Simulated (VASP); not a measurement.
## Si7Ge: single point with LDA

The system is Si7Ge.

```
CELL_PARAMETERS angstrom
5.46540 0.00000 0.00000
0.00000 5.46540 0.00000
0.00000 0.00000 5.46540
ATOMIC_POSITIONS crystal
Si 0.25262 0.25262 0.25262
Si 0.00000 0.50000 0.50000
Si 0.50000 0.50000 0.00000
Si 0.50000 0.00000 0.50000
Si 0.74738 0.25262 0.74738
Si 0.74738 0.74738 0.25262
Si 0.25262 0.74738 0.74738
Ge 0.00000 0.00000 0.00000
```

```json
{
 "Program": "VASP 6.6.1",
 "Task": "single point",
 "Functional": "LDA",
 "Potentials or basis": "VASP PAW LDA potentials, release 64 (Si, Ge_d)",
 "Cutoff": "500 eV",
 "k mesh": "4 × 4 × 4",
 "Occupations": "gaussian, width 0.1 eV",
 "Spin": "no spin polarisation",
 "Dipole correction": "no",
 "Further INCAR settings": "ALGO = Normal; EDIFF = 1e-06; NBANDS = 31"
}
```

- Pressure: -1.9 GPa
- Largest force: 0.024 eV/Å
- Band gap on the k mesh: 0.29 eV

Forces in eV/Å, atoms in the order of the input:
```
Si  -0.014 -0.014 -0.014
Si   0.000  0.000  0.000
Si   0.000  0.000  0.000
Si   0.000  0.000  0.000
Si   0.014 -0.014  0.014
Si   0.014  0.014 -0.014
Si  -0.014  0.014  0.014
Ge   0.000  0.000  0.000
```

Levels at points of the mesh, in eV from the valence-band top:
```tsv
k point	band 18	band 19	band 20	band 21	band 22	band 23	band 24	band 25
(0.00, 0.00, 0.00)	-2.85	0.00	0.00	0.00	0.29	0.68	0.68	0.68
(0.50, 0.00, 0.00)	-1.96	-1.96	-1.84	-1.84	0.95	1.12	3.01	3.03
(0.50, 0.50, 0.00)	-1.46	-1.34	-1.27	-1.27	2.25	2.25	2.32	2.51
(0.50, 0.50, 0.50)	-1.26	-1.09	-1.09	-1.09	0.91	1.37	1.37	1.37
```

Wall time 38 s on 1 thread of Intel(R) Xeon(R) Processor (Emerald Rapids) (shared host), peak memory 0.21 GiB.

A k mesh can miss the band edges.
